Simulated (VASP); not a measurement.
# SnPb5S6 (P4/mmm) in VASP: single point with PBE

Aim: the single point of SnPb5S6 with PBE.

Program: VASP 6.6.1. These are calculated values, not measurements. Logs are shortened: lines on timing, memory, paths and dates and some standing lists are left out, and cuts for length are marked.

## Step 1: The cell of the first run

It takes space group P4/mmm (No. 123, tetragonal). The conventional cell has a = 4.232 Å, b = 4.232 Å, c = 17.954 Å, α = 90.00°, β = 90.00°, γ = 90.00°. Sn (site symmetry 4/mmm) has 6 S at 2.93 to 2.99 Å within 3.9 Å. Pb (site symmetry 4mm) has 6 S at 2.99 to 3.04 Å within 3.9 Å. Pb (site symmetry 4mm) has 6 S at 2.96 to 3.01 Å within 3.9 Å. Within 3.9 Å of Pb (site symmetry 4/mmm) lie 6 S at 2.99 to 3.00 Å. Within 3.9 Å of S (site symmetry 4/mmm) lie 6 Pb at 2.99 to 3.01 Å. S (site symmetry 4mm) has 6 Pb at 2.99 to 3.01 Å within 3.9 Å. Within 3.9 Å of S (site symmetry 4mm) lie 1 Sn at 2.93 Å and 5 Pb at 2.99 to 3.04 Å. Within 3.9 Å of S (site symmetry 4/mmm) lie 2 Pb at 2.96 Å and 4 Sn at 2.99 Å.

## Step 2: Single point, PBE

File INCAR:

```
PREC = Accurate
ENCUT = 520
EDIFF = 1E-6
ISMEAR = 0
SIGMA = 0.01
LREAL = False
LASPH = True
NELM = 60
ALGO = Normal
ISIF = 2
LWAVE = False
LCHARG = True
GGA = PE
LELF = True
LVHAR = True
NBANDS = 72
```

File KPOINTS:

```
regular mesh
0
Gamma
  8 8 2
```

File POSCAR:

```
SnPb5S6
1.0
    4.2324780370      0.0000000000      0.0000000000
    0.0000000000      4.2324780370      0.0000000000
    0.0000000000      0.0000000000     17.9544693814
Sn Pb S
1 5 6
Direct
    0.0000000000      0.0000000000      0.5000000000
    0.0000000000      0.0000000000      0.1675923027
    0.5000000000      0.5000000000      0.3349882185
    0.5000000000      0.5000000000      0.6650117815
    0.0000000000      0.0000000000      0.8324076973
    0.5000000000      0.5000000000      0.0000000000
    0.0000000000      0.0000000000      0.0000000000
    0.5000000000      0.5000000000      0.1671510708
    0.0000000000      0.0000000000      0.3368215846
    0.5000000000      0.5000000000      0.5000000000
    0.0000000000      0.0000000000      0.6631784154
    0.5000000000      0.5000000000      0.8328489292
```

Potentials or basis: VASP PAW PBE potentials, release 64 (Sn_d, Pb_d, S).

The run is started by

```console
> cat potpaw_PBE.64/Sn_d/POTCAR potpaw_PBE.64/Pb_d/POTCAR potpaw_PBE.64/S/POTCAR > POTCAR
> mpirun -np 1 vasp_std > vasp.out
```

OUTCAR:

```text
PREC = Accurate
   ENCUT = 520
   EDIFF = 1E-6
   ISMEAR = 0
   LREAL = False
   LASPH = True
   NELM = 60
   ISIF = 2
   GGA = PE

 ion  position               nearest neighbor table
   1  0.000  0.000  0.500-   9 2.93  11 2.93  10 2.99  10 2.99  10 2.99  10 2.99
   2  0.000  0.000  0.168-   8 2.99   8 2.99   8 2.99   8 2.99   7 3.01   9 3.04
   3  0.500  0.500  0.335-  10 2.96   9 2.99   9 2.99   9 2.99   9 2.99   8 3.01
   4  0.500  0.500  0.665-  10 2.96  11 2.99  11 2.99  11 2.99  11 2.99  12 3.01
   5  0.000  0.000  0.832-  12 2.99  12 2.99  12 2.99  12 2.99   7 3.01  11 3.04
   6  0.500  0.500  0.000-   7 2.99   7 2.99   7 2.99   7 2.99  12 3.00   8 3.00
   7  0.000  0.000  0.000-   6 2.99   6 2.99   6 2.99   6 2.99   2 3.01   5 3.01
   8  0.500  0.500  0.167-   2 2.99   2 2.99   2 2.99   2 2.99   6 3.00   3 3.01
   9  0.000  0.000  0.337-   1 2.93   3 2.99   3 2.99   3 2.99   3 2.99   2 3.04
  10  0.500  0.500  0.500-   3 2.96   4 2.96   1 2.99   1 2.99   1 2.99   1 2.99
  11  0.000  0.000  0.663-   1 2.93   4 2.99   4 2.99   4 2.99   4 2.99   5 3.04
  12  0.500  0.500  0.833-   5 2.99   5 2.99   5 2.99   5 2.99   6 3.00   4 3.01

  LATTYP: Found a simple tetragonal cell.
 ALAT       =     4.2324780370
 C/A-ratio  =     4.2420703012

  Lattice vectors:

 A1 = (   4.2324780370,   0.0000000000,   0.0000000000)
 A2 = (   0.0000000000,   4.2324780370,   0.0000000000)
 A3 = (   0.0000000000,   0.0000000000,  17.9544693814)

Analysis of symmetry for initial positions (statically):
=====================================================================
 Subroutine PRICEL returns:
 Original cell was already a primitive cell.

 Routine SETGRP: Setting up the symmetry group for a
 simple tetragonal supercell.

 Subroutine GETGRP returns: Found 16 space group operations
 (whereof 16 operations were pure point group operations)
 out of a pool of 16 trial point group operations.

The static configuration has the point symmetry D_4h.

Analysis of symmetry for dynamics (positions and initial velocities):
=====================================================================
 Subroutine PRICEL returns:
 Original cell was already a primitive cell.

 Routine SETGRP: Setting up the symmetry group for a
 simple tetragonal supercell.

 Subroutine GETGRP returns: Found 16 space group operations
 (whereof 16 operations were pure point group operations)
 out of a pool of 16 trial point group operations.

The dynamic configuration has the point symmetry D_4h.

 Subroutine INISYM returns: Found 16 space group operations
 (whereof 16 operations are pure point group operations),
 and found     1 'primitive' translations

----------------------------------------------------------------------------------------

                                     Primitive cell

  volume of cell :     321.6340

  direct lattice vectors                    reciprocal lattice vectors
     4.232478037  0.000000000  0.000000000     0.236268208  0.000000000  0.000000000
     0.000000000  4.232478037  0.000000000     0.000000000  0.236268208  0.000000000
     0.000000000  0.000000000 17.954469381     0.000000000  0.000000000  0.055696439

  length of vectors
     4.232478037  4.232478037 17.954469381     0.236268208  0.236268208  0.055696439

  position of ions in fractional coordinates (direct lattice)
     0.000000000  0.000000000  0.500000000
     0.000000000  0.000000000  0.167592303
     0.500000000  0.500000000  0.334988219
     0.500000000  0.500000000  0.665011781
     0.000000000  0.000000000  0.832407697
     0.500000000  0.500000000  0.000000000
     0.000000000  0.000000000  0.000000000
     0.500000000  0.500000000  0.167151071
     0.000000000  0.000000000  0.336821585
     0.500000000  0.500000000  0.500000000
     0.000000000  0.000000000  0.663178415
     0.500000000  0.500000000  0.832848929

  ion indices of the primitive-cell ions
   primitive index   ion index
                 1           1
                 2           2
                 3           3
                 4           4
                 5           5
                 6           6
                 7           7
                 8           8
                 9           9
                10          10
                11          11
                12          12

----------------------------------------------------------------------------------------

 KPOINTS: regular mesh

Automatic generation of k-mesh.
 Grid dimensions read from file:
 generate k-points for:    8    8    2

 Generating k-lattice:

  Cartesian coordinates                     Fractional coordinates (reciprocal lattice)
     0.029533526  0.000000000  0.000000000     0.125000000  0.000000000  0.000000000
     0.000000000  0.029533526  0.000000000     0.000000000  0.125000000  0.000000000
     0.000000000  0.000000000  0.027848219     0.000000000  0.000000000  0.500000000

  Length of vectors
     0.029533526  0.029533526  0.027848219

  Shift w.r.t. Gamma in fractional coordinates (k-lattice)
     0.000000000  0.000000000  0.000000000

 Subroutine IBZKPT returns following result:
 ===========================================

 Found     30 irreducible k-points:

 Following reciprocal coordinates:
            Coordinates               Weight
  0.000000  0.000000  0.000000      1.000000
  0.125000  0.000000  0.000000      4.000000
  0.250000  0.000000  0.000000      4.000000
  0.375000  0.000000  0.000000      4.000000
  0.500000  0.000000  0.000000      2.000000
  0.125000  0.125000  0.000000      4.000000
[... 16 lines left out ...]
  0.375000  0.125000  0.500000      8.000000
  0.500000  0.125000  0.500000      4.000000
 [... further k-points ...]
   k-points           NKPTS =     30   k-points in BZ     NKDIM =     30   number of bands    NBANDS=     72
   number of dos      NEDOS =    301   number of ions     NIONS =     12
   total plane-waves  NPLWV = 143360
   dimension x,y,z NGX =    32 NGY =   32 NGZ =  140
   dimension x,y,z NGXF=    64 NGYF=   64 NGZF=  280
   ions per type =               1   5   6
   NGX,Y,Z   is equivalent  to a cutoff of  12.57, 12.57, 12.96 a.u.
   NGXF,Y,Z  is equivalent  to a cutoff of  25.14, 25.14, 25.93 a.u.
 SYSTEM =  unknown system
   PREC   = accura    normal or accurate (medium, high low for compatibility)
   ISTART =      0    job   : 0-new  1-cont  2-samecut
   ICHARG =      2    charge: 1-file 2-atom 10-const
   ISPIN  =      1    spin polarized calculation?
   LNONCOLLINEAR =      F non collinear calculations
   LSORBIT =      F    spin-orbit coupling
   LASPH  =      T    aspherical Exc in radial PAW
   ENCUT  =  520.0 eV  38.22 Ry    6.18 a.u.   7.87  7.87 33.38*2*pi/ulx,y,z
   NELM   =     60;   NELMIN=  2; NELMDL= -5     # of ELM steps
   EDIFF  = 0.1E-05   stopping-criterion for ELM
   LREAL  =      F    real-space projection
[... 7 lines left out ...]
   TEBEG  =    0.0;   TEEND  =   0.0 temperature during run
   PSTRESS=    0.0 pullay stress
   NELECT =     120.0000    total number of electrons
   NUPDOWN=      -1.0000    fix difference up-down
   EMIN   =  10.00;   EMAX   =-10.00  energy-range for DOS
   EFERMI =   0.00;   METHOD = LEGACY
   ISMEAR =     0;   SIGMA  =   0.01  broadening in eV -4-tet -1-fermi 0-gaus
   EFERMI_NEDOS =   21; number of points for ismear=-14 and -15
   IALGO  =     38    algorithm
   IMIX   =      4    mixing-type and parameters
     AMIX     =   0.40;   BMIX     =  1.00
     AMIX_MAG =   1.60;   BMIX_MAG =  1.00
  volume/ion in A,a.u.               =      26.80       180.87
  Fermi-wavevector in a.u.,A,eV,Ry     =   1.178550  2.227136 18.898213  1.388979
  Thomas-Fermi vector in A             =   2.314877
   LORBIT       =      0    0 simple, 1 ext, 2 COOP (PROOUT), +10 PAW based schemes
   GGA     = PE    functional components
   LHFCALC =     F    Hartree Fock is set to
   AEXX    =    0.0000 exact exchange contribution
   IVDW    =     0    specifies the selected vdW correction
   LEPSILON=     F    determine dielectric tensor
   LRPA    =     F    only Hartree local field effects (RPA)
 non-spin polarized calculation
 Gauss-broadening in eV      SIGMA  =   0.01
  energy-cutoff  :      520.00
  volume of cell :      321.63
 maximum number of plane-waves:      8688
 NGX is ok and might be reduce to    32

 number of electron     120.0000018 magnetization

 Free energy of the ion-electron system (eV)
  ---------------------------------------------------
  ext. energy  EPLUGINS =         0.00000000
  ---------------------------------------------------
  free energy    TOTEN  =       -52.59224880 eV

  energy without entropy =      -52.59224880  energy(sigma->0) =      -52.59224880

 E-fermi :   5.7764     XC(G=0):  -9.5265

 val. band max:        5.7332657282   @ k =   0.5000   0.0000   0.5000
 cond. band min:       5.8511706150   @ k =   0.5000   0.0000   0.5000
 fundamental gap:      0.1179048868
 Fermi energy:         5.7764342606

 k-point     1 :       0.0000    0.0000    0.0000
  band No.  band energies     occupation
      1     -15.9426      2.00000
      2     -15.9357      2.00000
      3     -15.9265      2.00000
      4     -15.9265      2.00000
      5     -15.9244      2.00000
      6     -11.4580      2.00000
[... 64 lines left out ...]
     71      10.2583      0.00000
     72      10.5174      0.00000

 k-point     2 :       0.1250    0.0000    0.0000
  band No.  band energies     occupation
      1     -15.9412      2.00000
      2     -15.9346      2.00000
      3     -15.9270      2.00000
      4     -15.9264      2.00000
      5     -15.9253      2.00000
      6     -11.4491      2.00000
[... 1642 lines left out ...]
 k-point    24 :       0.5000    0.1250    0.5000
  band No.  band energies     occupation
      1     -15.9351      2.00000
      2     -15.9329      2.00000
      3     -15.9303      2.00000
      4     -15.9266      2.00000
      5     -15.9237      2.00000
      6     -11.3937      2.00000
[... 64 lines left out ...]
     71       8.4655      0.00000
     72       8.5636      0.00000

 [... further k-points ...]

------------------------ aborting loop because EDIFF is reached ----------------------------------------

  FORCE on cell =-STRESS in cart. coord.  units (eV):
  Direction    XX          YY          ZZ          XY          YZ          ZX
  --------------------------------------------------------------------------------------
  -------------------------------------------------------------------------------------
  Total       -0.1512775     -0.1512775     -0.1148277      0.0000000      0.0000000      0.0000000
  in kB       -0.7535687     -0.7535687     -0.5719989      0.0000000      0.0000000      0.0000000
  external PRESSURE =      -0.6930454 kB  Pullay stress =       0.0000000 kB

 VOLUME and BASIS-vectors are now :
 -----------------------------------------------------------------------------
  energy-cutoff  :      520.00
  volume of cell :      321.63
      direct lattice vectors                 reciprocal lattice vectors
     4.232478037  0.000000000  0.000000000     0.236268208  0.000000000  0.000000000
     0.000000000  4.232478037  0.000000000     0.000000000  0.236268208  0.000000000
     0.000000000  0.000000000 17.954469381     0.000000000  0.000000000  0.055696439

 POSITION                                       TOTAL-FORCE (eV/Angst)
 -----------------------------------------------------------------------------------
      0.00000      0.00000      8.97723        -0.000000      0.000000     -0.000000
      0.00000      0.00000      3.00903        -0.000000      0.000000     -0.003882
      2.11624      2.11624      6.01454        -0.000000     -0.000000      0.002856
      2.11624      2.11624     11.93993        -0.000000      0.000000     -0.002856
      0.00000      0.00000     14.94544        -0.000000      0.000000      0.003882
      2.11624      2.11624      0.00000        -0.000000      0.000000     -0.000000
      0.00000      0.00000      0.00000        -0.000000      0.000000     -0.000000
      2.11624      2.11624      3.00111         0.000000     -0.000000     -0.006608
      0.00000      0.00000      6.04745        -0.000000      0.000000      0.002035
      2.11624      2.11624      8.97723        -0.000000      0.000000     -0.000000
      0.00000      0.00000     11.90702        -0.000000      0.000000     -0.002035
      2.11624      2.11624     14.95336        -0.000000     -0.000000      0.006608
 -----------------------------------------------------------------------------------
    total drift:                                0.000000     -0.000000      0.000000

  FREE ENERGIE OF THE ION-ELECTRON SYSTEM (eV)
  ---------------------------------------------------
  free  energy   TOTEN  =       -52.5922488040 eV

  energy  without entropy=      -52.5922488040  energy(sigma->0) =      -52.59224880
```

It took 10 min on 1 thread of Intel Xeon (Emerald Rapids), shared host; peak memory 0.74 GiB.

What came out:

| Property | Result |
| --- | --- |
| Free energy | -52.5922 eV |
| Pressure | -0.1 GPa |
| Largest force | 0.007 eV/Å |
| Band gap on the k mesh | 0.12 eV |

Forces in eV/Å, atoms in the order of the input:
```
Sn   0.000  0.000  0.000
Pb   0.000  0.000 -0.004
Pb   0.000  0.000  0.003
Pb   0.000  0.000 -0.003
Pb   0.000  0.000  0.004
Pb   0.000  0.000  0.000
S    0.000  0.000  0.000
S    0.000  0.000 -0.007
S    0.000  0.000  0.002
S    0.000  0.000  0.000
S    0.000  0.000 -0.002
S    0.000  0.000  0.007
```

Caveat: spin-orbit coupling is left out, which moves the levels of the heavy elements. A k mesh can miss the band edges.
